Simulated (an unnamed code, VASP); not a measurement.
MoS2 in VASP and in the unnamed code

Contents of INCAR:

```
  PREC = Accurate
  ENCUT = 400
  EDIFF = 1E-6
  ISMEAR = 0
  SIGMA = 0.04
  LREAL = False
  LASPH = True
  NELM = 120
  ALGO = Normal
  ISIF = 2
  LWAVE = False
  LCHARG = True
  LDIPOL = True
  IDIPOL = 3
  DIPOL = 0.5 0.5 0.641
  GGA = PS
  IVDW = 12
  LELF = True
  LVHAR = True
  LVACPOTAV = True
  NBANDS = 20
  GGA_COMPAT = False
  NELMDL = -8
```

KPOINTS

```
Automatic mesh
0
Gamma
  12 12 1
```

The input POSCAR:

```
MoS2
1.0
    3.1195087184      0.0000000000      0.0000000000
   -1.5597543592      2.7015737975      0.0000000000
    0.0000000000      0.0000000000     25.0818443209
S Mo
2 1
Direct
    0.6666666667      0.3333333333      0.5779320213
    0.6666666667      0.3333333333      0.7033343223
    0.0000000000      1.0000000000      0.6409842982
```

Input for the unnamed code:

```yaml
crystal:
  lattice:
    - [3.1195087184, 0.0, 0.0]
    - [-1.5597543592, 2.7015737975, 0.0]
    - [0.0, 0.0, 25.0818443209]
  atoms:
    - { symbol: S, position: [0.6666666667, 0.3333333333, 0.5779320213] }
    - { symbol: Mo, position: [0.0, 1.0, 0.6409842982] }
    - { symbol: S, position: [0.6666666667, 0.3333333333, 0.7033343223] }
basis:
  ecutwfc: 420
kpoints:
  mp_grid: { grid: [12, 12, 1] }
hamiltonian:
  xc: pbesol
  dispersion: d3bj
scf:
  occupations: { method: gaussian, width: 0.04 }
  n_extra_bands: 7
  max_iter: 160
output:
  forces: true
  eigenvalues: true
  write_density: true
  write_potential: true
  elf: true
  volumetric_format: npy
efield:
  axis: 3
  dipole_correction: true
```

Alike in both runs: task single point; functional PBEsol; dispersion D3(BJ); k mesh 12 × 12 × 1; occupations gaussian, width 0.04 eV; no spin polarisation.

|  | VASP | unnamed code |
| --- | --- | --- |
| version | VASP 6.6.1 | unnamed code |
| potentials or method | VASP PAW PBE potentials, release 64 (S, Mo_sv), cutoff 400 eV | scalar-relativistic, plane waves, PAW |
| valence electrons in the cell | 26 | 26 |

VASP gave:

- gap on the k mesh at the Fermi level (eV): 1.89
- least direct gap on the mesh (eV): 1.91
- rms of the force components (eV/Å): 0.142

**Question.** What did the unnamed code give for the same quantities?

**Answer.** gap on the k mesh at the Fermi level (eV): 1.89; least direct gap on the mesh (eV): 1.90; rms of the force components (eV/Å): 0.143.

VASP's potentials were made for PBE, not for PBEsol.

How long it took:

- unnamed code: 4 s of wall time on 2 threads of an Intel Xeon Platinum 8488C (Sapphire Rapids), started by `dft run input.yaml --threads 2 --pin off --max-ram 5120MiB --backend cpu --events-out ev --progress --plain --runs-dir out`.

Each run was timed once on a shared host, so it is rough. A time includes anything else that the run computed. The unnamed code was a development build.
